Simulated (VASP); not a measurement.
# H13C7: single point with PBE+D3(BJ)

The system is H13C7.

```
C H
1.0
     5.64191   -0.24942   -0.02258
    -0.24942    5.34119    0.07748
    -0.02258    0.07748    5.83455
C H
14 26
Direct
  0.62825 0.25726 0.56657
  0.68020 0.48164 0.53484
  0.19377 0.36425 0.16230
  0.20920 0.23644 0.36298
  0.40295 0.51277 0.86764
  0.33590 0.70474 0.75536
  0.01489 0.05447 0.78495
  0.88254 0.83730 0.78387
  0.56584 0.89892 0.38641
  0.53329 0.89507 0.16856
  0.78267 0.33204 0.17337
  0.77248 0.26929 0.96056
  0.04751 0.77884 0.43047
  0.99944 0.85440 0.21921
  0.68124 0.63219 0.42038
  0.59956 0.14206 0.71968
  0.22118 0.56624 0.19171
  0.11041 0.32790 0.99724
  0.19793 0.34004 0.50515
  0.23619 0.04784 0.37261
  0.52891 0.49449 0.99847
  0.37053 0.32144 0.79932
  0.44112 0.87277 0.73064
  0.18498 0.63465 0.67596
  0.18799 0.07358 0.87552
  0.99575 0.20130 0.64147
  0.94364 0.68302 0.87170
  0.72507 0.79896 0.68737
  0.75363 0.92041 0.45010
  0.42752 0.92802 0.49844
  0.66573 0.83952 0.05279
  0.35217 0.93086 0.09359
  0.90479 0.44516 0.26214
  0.69087 0.20561 0.28187
  0.80463 0.40304 0.81994
  0.61876 0.13792 0.93749
  0.16920 0.90880 0.51584
  0.01373 0.59484 0.50475
  0.98488 0.05046 0.15051
  0.93009 0.70935 0.09959
```

```yaml
Program: VASP 6.6.1
Task: single point
Functional: PBE
Dispersion: D3(BJ)
Potentials_or_basis: VASP PAW PBE potentials, release 64 (C, H)
Cutoff: 520 eV
k_mesh: 1 × 1 × 1
Occupations: fermi-dirac, width 0.05 eV
Spin: no spin polarisation
```

The pressure is 57.6 GPa, the largest force is 4.113 eV/Å and the band gap on the k mesh is 1.98 eV. The dispersion energy per atom is -0.124 eV.

Forces in eV/Å, atoms in the order of the input:
```
C   -0.553 -0.190  0.755
C   -0.503 -2.063  0.075
C    1.126  1.691  2.047
C    1.588  1.622 -3.429
C    1.552 -1.863 -0.150
C    0.304 -1.589  1.834
C    0.194  1.029 -1.266
C   -0.066  0.173  0.237
C    0.413  1.729  0.571
C   -2.496 -0.962 -2.359
C   -0.169 -0.130 -0.450
C   -0.600  1.613  0.012
C   -0.138  0.541 -2.915
C   -0.307 -1.436 -0.735
H    0.112  0.225 -0.538
H   -0.023 -0.191 -1.637
H   -0.113 -0.474 -0.289
H    1.005 -0.470  0.924
H    0.834  1.662  1.910
H    0.627  1.281 -0.730
H    0.929  0.713  0.505
H   -0.861  0.958  0.409
H   -0.236  1.264  1.014
H   -0.879  0.364 -1.356
H   -1.050 -0.263 -0.452
H   -0.079 -1.203  1.576
H    0.345 -0.679  0.236
H   -0.067  0.066  0.245
H   -1.216 -0.167 -0.360
H    0.298 -0.156 -0.162
H   -0.373  0.077  0.019
H    1.357 -0.630  0.433
H    0.309  1.393  0.260
H   -0.687 -0.525  0.622
H    0.181 -0.024 -0.042
H    0.017 -0.466  0.344
H   -1.317 -1.313  1.193
H   -0.311 -0.541 -0.473
H    0.625 -2.027  0.859
H    0.226  0.960  1.264
```

Stress tensor (GPa, compression positive):
```
53.44  1.55  1.49
 1.55 50.69  0.54
 1.49  0.54 68.53
```

Levels at points of the mesh, in eV from the valence-band top:
```csv
k point,band 39,band 40,band 41,band 42,band 43,band 44
"(0.00, 0.00, 0.00)",-1.16,-0.60,0.00,1.98,2.49,2.97
```

It took 30 s on 1 thread of Intel Xeon 8481C, with other jobs on the host, peak memory 0.3 GiB.

Caveat: the k points lie up to 1.18 Å⁻¹ apart, too coarse for converged energies, forces and pressures; the atoms stand as in a frame of molecular dynamics.
